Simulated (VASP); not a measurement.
# MoS2 in VASP: single point with PBEsol+D4

Aim: the single point of MoS2 with PBEsol+D4.

All numbers are computed with VASP 6.6.1; they aren't measurements. Logs are shortened: lines on timing, memory, paths and dates and some standing lists are left out, and cuts for length are marked.

**1. The cell of the first run**

The cell holds a sheet with vacuum, 3 atoms: a = 3.125 Å, b = 3.125 Å, c = 30.040 Å, α = 90.00°, β = 90.00°, γ = 120.00°.

**2. Single point, PBEsol+D4**

File INCAR:

```
SYSTEM = MoS2
PREC = Accurate
ENCUT = 400
EDIFF = 1E-6
ISMEAR = 0
SIGMA = 0.03
LREAL = .FALSE.
LASPH = .TRUE.
NELM = 120
ALGO = Normal
ISIF = 2
LWAVE = .FALSE.
LCHARG = .FALSE.
LDIPOL = .TRUE.
IDIPOL = 3
DIPOL = 0.5 0.5 0.285
GGA = PS
IVDW = 13
NBANDS = 20
GGA_COMPAT = .FALSE.
NELMDL = -8
```

File KPOINTS:

```
Automatic mesh
0
G
  12 12 1
  0 0 0
```

File POSCAR:

```
MoS2
1.0
    3.1251712243      0.0000000000      0.0000000000
   -1.5625856121      2.7064776714      0.0000000000
    0.0000000000      0.0000000000     30.0399999981
S Mo
2 1
Direct
    0.6666666667      0.3333333333      0.2329752638
    0.6666666667      0.3333333333      0.3369315272
    0.3333333333      0.6666666667      0.2849533955
```

Potentials or basis: VASP PAW PBE potentials, release 64 (S, Mo_sv).

On the command line:

```console
$ cat potpaw_PBE.64/S/POTCAR potpaw_PBE.64/Mo_sv/POTCAR > POTCAR
$ mpirun -np 1 vasp_std > vasp.out
```

OUTCAR:

```text
SYSTEM = MoS2
   PREC = Accurate
   ENCUT = 400
   EDIFF = 1E-6
   ISMEAR = 0
   LREAL = .FALSE.
   LASPH = .TRUE.
   NELM = 120
   ISIF = 2
   GGA = PS
   IVDW = 13
   NELMDL = -8

 ion  position               nearest neighbor table
   1  0.667  0.333  0.233-   3 2.39   3 2.39   3 2.39
   2  0.667  0.333  0.337-   3 2.39   3 2.39   3 2.39
   3  0.333  0.667  0.285-   1 2.39   2 2.39   1 2.39   2 2.39   1 2.39   2 2.39

  LATTYP: Found a hexagonal cell.
 ALAT       =     3.1251712243
 C/A-ratio  =     9.6122733259

  Lattice vectors:

 A1 = (   3.1251712243,   0.0000000000,   0.0000000000)
 A2 = (  -1.5625856121,   2.7064776714,   0.0000000000)
 A3 = (   0.0000000000,   0.0000000000,  30.0399999981)

Analysis of symmetry for initial positions (statically):
=====================================================================
 Subroutine PRICEL returns:
 Original cell was already a primitive cell.

 Routine SETGRP: Setting up the symmetry group for a
 hexagonal supercell.

 Subroutine GETGRP returns: Found 12 space group operations
 (whereof  6 operations were pure point group operations)
 out of a pool of 24 trial point group operations.

The static configuration has the point symmetry C_3v.
 The point group associated with its full space group is D_3h.

Analysis of symmetry for dynamics (positions and initial velocities):
=====================================================================
 Subroutine PRICEL returns:
 Original cell was already a primitive cell.

 Routine SETGRP: Setting up the symmetry group for a
 hexagonal supercell.

 Subroutine GETGRP returns: Found 12 space group operations
 (whereof  6 operations were pure point group operations)
 out of a pool of 24 trial point group operations.

The dynamic configuration has the point symmetry C_3v.
 The point group associated with its full space group is D_3h.

 Subroutine INISYM returns: Found 12 space group operations
 (whereof  6 operations are pure point group operations),
 and found     1 'primitive' translations

----------------------------------------------------------------------------------------

                                     Primitive cell

  volume of cell :     254.0845

[... 85 lines left out ...]
   LREAL  =      F    real-space projection
   EDIFFG = 0.1E-04   stopping-criterion for IOM
   NSW    =      0    number of steps for IOM
   IBRION =     -1    ionic relax: 0-MD 1-quasi-New 2-CG
   NFREE  =      0    steps in history (QN), initial steepest desc. (CG)
   ISIF   =      2    stress and relaxation
   ISYM   =      2    0-nonsym 1-usesym 2-fastsym
   POTIM  = 0.5000    time-step for ionic-motion
   TEBEG  =    0.0;   TEEND  =   0.0 temperature during run
   PSTRESS=    0.0 pullay stress
   NELECT =      26.0000    total number of electrons
   NUPDOWN=      -1.0000    fix difference up-down
   EMIN   =  10.00;   EMAX   =-10.00  energy-range for DOS
   EFERMI =   0.00;   METHOD = LEGACY
   ISMEAR =     0;   SIGMA  =   0.03  broadening in eV -4-tet -1-fermi 0-gaus
   EFERMI_NEDOS =   21; number of points for ismear=-14 and -15
   IALGO  =     38    algorithm
   IMIX   =      4    mixing-type and parameters
     AMIX     =   0.40;   BMIX     =  1.00
     AMIX_MAG =   1.60;   BMIX_MAG =  1.00
  volume/ion in A,a.u.               =      84.69       571.55
  Fermi-wavevector in a.u.,A,eV,Ry     =   0.765726  1.447012  7.977583  0.586336
  Thomas-Fermi vector in A             =   1.865909
   LORBIT       =      0    0 simple, 1 ext, 2 COOP (PROOUT), +10 PAW based schemes
   GGA     = PS    functional components
   LHFCALC =     F    Hartree Fock is set to
   AEXX    =    0.0000 exact exchange contribution
   IVDW    =    13    specifies the selected vdW correction
   LEPSILON=     F    determine dielectric tensor
   LRPA    =     F    only Hartree local field effects (RPA)
 non-spin polarized calculation
 Gauss-broadening in eV      SIGMA  =   0.03
  energy-cutoff  :      400.00
  volume of cell :      254.08
 maximum number of plane-waves:      4651
   NGX = 11   NGY = 11   NGZ = 97

 dipolmoment           0.000000      0.000000     -0.000006 electrons x Angstroem

 number of electron      26.0000004 magnetization

 dipolmoment           0.000000      0.000000      0.000004 electrons x Angstroem

 Free energy of the ion-electron system (eV)
  ---------------------------------------------------
  ext. energy  EPLUGINS =         0.00000000
  ---------------------------------------------------
  free energy    TOTEN  =       -23.42034850 eV

  energy without entropy =      -23.42034850  energy(sigma->0) =      -23.42034850

 E-fermi :  -2.9198     XC(G=0):  -2.6142

 val. band max:       -3.2513919351   @ k =   0.3333   0.3333   0.0000
 cond. band min:      -1.3835531866   @ k =   0.3333   0.3333   0.0000
 fundamental gap:      1.8678387485
 Fermi energy:        -2.9198091633

 k-point     1 :       0.0000    0.0000    0.0000
  band No.  band energies     occupation
      1     -63.9343      2.00000
      2     -38.1618      2.00000
      3     -37.8768      2.00000
      4     -37.8768      2.00000
      5     -17.5289      2.00000
      6     -16.1675      2.00000
[... 426 lines left out ...]
     19       4.3748      0.00000
     20       6.4298      0.00000

------------------------ aborting loop because EDIFF is reached ----------------------------------------

 vacuum level on the upper side and lower side of the slab       (xc-potential included)        -0.007        -0.008

  DFT-D4 for vdW energy calculation

  Edisp (eV):   -0.51427

  FORCE on cell =-STRESS in cart. coord.  units (eV):
  Direction    XX          YY          ZZ          XY          YZ          ZX
  --------------------------------------------------------------------------------------
  -------------------------------------------------------------------------------------
  Total      -0.09174    -0.09174    -0.11123    -0.00000     0.00000     0.00000
  in kB      -0.57845    -0.57845    -0.70140    -0.00000     0.00000     0.00000
  external pressure =       -0.62 kB  Pullay stress =        0.00 kB

 VOLUME and BASIS-vectors are now :
 -----------------------------------------------------------------------------
  energy-cutoff  :      400.00
  volume of cell :      254.08
      direct lattice vectors                 reciprocal lattice vectors
     3.125171224  0.000000000  0.000000000     0.319982468  0.184741964  0.000000000
    -1.562585612  2.706477671  0.000000000     0.000000000  0.369483928  0.000000000
     0.000000000  0.000000000 30.039999998     0.000000000  0.000000000  0.033288948

 POSITION                                       TOTAL-FORCE (eV/Angst)
 -----------------------------------------------------------------------------------
      1.56259      0.90216      6.99858         0.000000     -0.000000      0.002067
      1.56259      0.90216     10.12142         0.000000     -0.000000     -0.002067
     -0.00000      1.80432      8.56000        -0.000000      0.000000     -0.000000
 -----------------------------------------------------------------------------------
    total drift:                                0.000001     -0.000001      0.000059

  FREE ENERGIE OF THE ION-ELECTRON SYSTEM (eV)
  ---------------------------------------------------
  free  energy   TOTEN  =       -23.9346205807 eV

  energy  without entropy=      -23.9346205807  energy(sigma->0) =      -23.93462058

 vacuum level on the upper side and lower side of the slab         2.661         2.661
```

OSZICAR:

```text
N       E                     dE             d eps       ncg     rms          rms(c)
DAV:   1     0.130534488098E+03    0.13053E+03   -0.11878E+04  1064   0.799E+02
DAV:   2    -0.132522008724E+02   -0.14379E+03   -0.13939E+03  1072   0.196E+02
DAV:   3    -0.247119610964E+02   -0.11460E+02   -0.11401E+02  1020   0.501E+01
[... 18 lines left out ...]
DAV:  22    -0.234203328467E+02   -0.10686E-04   -0.21778E-07   740   0.183E-03    0.940E-04
DAV:  23    -0.234203418122E+02   -0.89655E-05   -0.28950E-07   684   0.180E-03    0.505E-04
DAV:  24    -0.234203461797E+02   -0.43675E-05   -0.12324E-07   692   0.983E-04    0.335E-04
DAV:  25    -0.234203477262E+02   -0.15465E-05   -0.20602E-08   572   0.448E-04    0.290E-04
DAV:  26    -0.234203485009E+02   -0.77472E-06   -0.78938E-09   508   0.312E-04
   1 F= -.23934621E+02 E0= -.23934621E+02  d E =-.207151E-56
```

stdout:

```text
POSCAR found type information on POSCAR S Mo
 POSCAR found :  2 types and       3 ions
 scaLAPACK will be used
 -----------------------------------------------------------------------------
|                                                                             |
|                                                                             |
|     You enforced a specific xc type in the INCAR file but a different       |
|     I HOPE YOU KNOW WHAT YOU ARE DOING!                                     |
|                                                                             |
 -----------------------------------------------------------------------------

 LDA part: xc-table for (Slater+PW92), standard interpolation
 POSCAR, INCAR and KPOINTS ok, starting setup
 FFT: planning ... GRIDC
 FFT: planning ... GRID_SOFT
 FFT: planning ... GRID
 WAVECAR not read
 entering main loop
```

Run time: 64 s. Hardware: 1 thread of Intel Xeon 8481C, shared host; peak memory 0.29 GiB.

Results:

| Quantity | Value |
| --- | --- |
| Free energy | -23.9346 eV |
| Band gap on the k mesh | 1.87 eV |
| Dispersion energy per atom | -0.171 eV |

Forces in eV/Å, atoms in the order of the input:
```
S    0.000  0.000  0.002
S    0.000  0.000 -0.002
Mo   0.000  0.000  0.000
```

Caveat: the PAW data sets were made with another functional, which shifts forces and pressure a little.
